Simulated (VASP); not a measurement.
Cs, 1 atom in the cell. It takes space group I4/mmm (No. 139, tetragonal). The conventional cell has a = 4.869 Å, b = 4.869 Å, c = 4.016 Å, α = 90.00°, β = 90.00°, γ = 90.00°. Cs (site symmetry 4/mmm) has 14 Cs at 3.99 to 4.87 Å within 5.2 Å. 

```yaml
Program: VASP 6.6.1
Task: single point
Functional: r2SCAN
Potentials_or_basis: VASP PAW PBE potentials, release 64 (Cs_sv)
Cutoff: 550 eV
k_mesh: 6 × 6 × 6
Occupations: fermi-dirac, width 0.1 eV
Spin: no spin polarisation
Dipole_correction: no
Further_INCAR_settings: ALGO = Normal; EDIFF = 1e-06; NBANDS = 10
```

Potentials or basis: VASP PAW PBE potentials, release 64 (Cs_sv).

Command:

```sh
$ cat potpaw_PBE.64/Cs_sv/POTCAR > POTCAR
$ cp INCAR.step1 INCAR
$ mpirun -np 1 vasp_std > vasp.out
$ cp INCAR.step2 INCAR
$ mpirun -np 1 vasp_std > vasp.out
```

Hardware: 1 thread of Intel Xeon 8259CL (shared host).

Question: How long does it take, and how much memory?

Answer: Run time: 87 s on 1 thread of Intel Xeon 8259CL (shared host), peak memory 0.17 GiB. Counts: k points 30.
